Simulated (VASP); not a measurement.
A run of VASP 6.6.1 is set up as follows.

Contents of POSCAR:

```
HgTe
1.0
    3.7903382814      0.0000000000      0.0000000000
    0.0000000000      3.7903382814      0.0000000000
    0.0000000000      0.0000000000      3.7903382814
Hg Te
1 1
Direct
    0.0000000000      0.0000000000      0.0000000000
    0.5000000000      0.5000000000      0.5000000000
```

Contents of INCAR.step1:

```
SYSTEM = HgTe
PREC     = Accurate       ! precision mode
ENCUT    = 400            ! plane-wave cutoff, eV
EDIFF    = 1E-5           ! SCF threshold, eV
ISMEAR   = 0              ! smearing method
SIGMA    = 0.001          ! smearing width, eV
LREAL    = .FALSE.        ! projectors in reciprocal space
LASPH    = .TRUE.         ! aspherical terms in the spheres
NELM     = 120            ! most SCF steps
ALGO     = Normal         ! electronic algorithm
ISIF     = 2              ! what is computed and relaxed
LWAVE    = .TRUE.         ! write WAVECAR
LCHARG   = .FALSE.        ! write CHGCAR
GGA      = PE             ! functional
NBANDS   = 16             ! bands
GGA_COMPAT= .FALSE.
```

INCAR.step2

```
SYSTEM = HgTe
PREC     = Accurate       ! precision mode
ENCUT    = 400            ! plane-wave cutoff, eV
EDIFF    = 1E-6           ! SCF threshold, eV
ISMEAR   = 0              ! smearing method
SIGMA    = 0.001          ! smearing width, eV
LREAL    = .FALSE.        ! projectors in reciprocal space
LASPH    = .TRUE.         ! aspherical terms in the spheres
NELM     = 120            ! most SCF steps
ALGO     = Normal         ! electronic algorithm
ISIF     = 2              ! what is computed and relaxed
LWAVE    = .FALSE.        ! write WAVECAR
LCHARG   = .FALSE.        ! write CHGCAR
GGA      = PE             ! functional
LHFCALC  = .TRUE.         ! exact exchange
HFSCREEN = 0.2079         ! screening, 1/A
PRECFOCK = Normal       
ISTART   = 1            
NBANDS   = 16             ! bands
GGA_COMPAT= .FALSE.
```

File KPOINTS:

```
Automatic mesh
0
G
  4 4 4
  0 0 0
```

Potentials or basis: VASP PAW PBE potentials, release 64 (Hg, Te).

Run with:

```sh
$ cat potpaw_PBE.64/Hg/POTCAR potpaw_PBE.64/Te/POTCAR > POTCAR
$ cp INCAR.step1 INCAR
$ mpirun -np 1 vasp_std > vasp.out
$ cp INCAR.step2 INCAR
$ mpirun -np 1 vasp_std > vasp.out
```

(1) Predict the band gap on the k mesh.

(2) Estimate the pressure.

Results:

(1) zero (bands 9 and 10 overlap by 1.76 eV).

(2) -1.3 GPa.

Caveat: the k points lie up to 0.41 Å⁻¹ apart, too coarse for converged energies and pressures of a metal; the structure was generated, so it needn't be the stable form of HgTe; the PAW data sets were made with another functional, which shifts forces and pressure a little; spin-orbit coupling is left out, which moves the levels of the heavy elements.

Run time: the HSE06 single point behind this (2 atoms in its input) took 8.6 min on one MPI rank of Intel Xeon 8481C. The host was shared, so the time is rough.
